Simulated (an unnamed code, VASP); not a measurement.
TaN: VASP beside the unnamed code

```xyz
6
Lattice="5.1783 0.0000 0.0000 -2.5892 4.4846 0.0000 0.0000 0.0000 2.8959" Properties=species:S:1:pos:R:3 pbc="T T T"
Ta    0.0000    0.0000    0.0000
Ta    0.0000    2.9897    1.4479
Ta    2.5892    1.4949    1.4479
N     2.0372    0.0000    0.0000
N     1.5706    2.7203    0.0000
N    -1.0186    1.7643    0.0000
```

Alike in both runs: functional PBEsol; k mesh 9 × 9 × 13; occupations methfessel-paxton of order 1, width 0.1 eV; no spin polarisation.

The unnamed code relaxed the structure, and its values are those at the end. VASP's run is a single point on that final structure, the one shown.

|  | VASP | unnamed code |
| --- | --- | --- |
| version | VASP 6.6.1 | unnamed code |
| potentials or method | VASP PAW PBE potentials, release 64 (Ta_pv, N) | plane-wave PAW DFT |
| plane-wave cutoff (eV) | 520 | 420 |
| valence electrons in the cell | 48 | 54 |

```tsv
	VASP	unnamed code	unnamed code less VASP
pressure (GPa)	1.0	0.0	-1.00
```

VASP's potentials were made for PBE, not for PBEsol, and the unnamed code warns of the same on its side. VASP's potentials hold 48 valence electrons a cell and the unnamed code's 54, so a difference there can come from the potentials and not from the codes.

Spin-orbit coupling is off throughout.

Run times:

|  | VASP | unnamed code |
| --- | --- | --- |
| wall time | not given | 16 s |
| run on | 1 core | 8 threads |
| processor | Intel Xeon 8481C | Intel Xeon Platinum 8259CL (Skylake/Cascade Lake) |
| launch command | `mpirun -np 1 vasp_std > vasp.out` | `dft run input.yaml --threads 8 --pin off --max-ram 18841MiB --backend cpu --events-out ev --progress --plain --runs-dir out` |

Each time is that of a single run on a host shared with other jobs, which can slow it. The unnamed code's time covers its whole relaxation, of 7 steps. The unnamed code was a development build. These times show the scale of the cost.
